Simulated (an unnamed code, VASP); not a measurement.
# Sb in VASP and in the unnamed code

```
CELL_PARAMETERS angstrom
2.15060 1.24165 3.74400
-2.15060 1.24165 3.74400
0.00000 -2.48330 3.74400
ATOMIC_POSITIONS crystal
Sb 0.23364 0.23364 0.23364
Sb 0.76636 0.76636 0.76636
```

Alike in both runs: task electric field gradients; functional LDA; k mesh 12 × 12 × 12; occupations fermi-dirac, width 0.03 eV; no spin polarisation.

|  | VASP | unnamed code |
| --- | --- | --- |
| version | VASP 6.6.1 | unnamed code |
| potentials or method | VASP PAW LDA potentials, release 64 (Sb_d_GW) | PAW with the unnamed code's default frozen-core files, scalar-relativistic |
| plane-wave cutoff (eV) | 400 | 420 |
| valence electrons in the cell | 30 | 30 |

|  | VASP | unnamed code | unnamed code less VASP |
| --- | --- | --- | --- |
| rms of the force components (eV/Å) | 0.047 | 0.040 | -0.0068 |
| size of Vzz on the site where it differs most (V/Å²) | 46.0 | 46.7 | +0.74 |

LDA's correlation is that of Perdew and Zunger in VASP and of Perdew and Wang (1992) in the unnamed code. Atom by atom the forces differ by 0.007 eV/Å (rms over components).

Neither program's run includes spin-orbit coupling.

Cost of the runs:

|  | VASP | unnamed code |
| --- | --- | --- |
| wall time | not given | 27 s |
| run on | 1 core | 1 thread |
| processor | Intel Xeon Platinum 8488C (Sapphire Rapids) | Arm Neoverse V2 |
| launch command | `mpirun -np 1 vasp_std > vasp.out` | `dft run input.yaml --threads 1 --pin off --max-ram 3072MiB --backend cpu --events-out ev --progress --plain --runs-dir out` |

Each time is that of a single run on a host shared with other jobs, which can slow it. A time includes anything else that the run computed. The unnamed code was a development build.
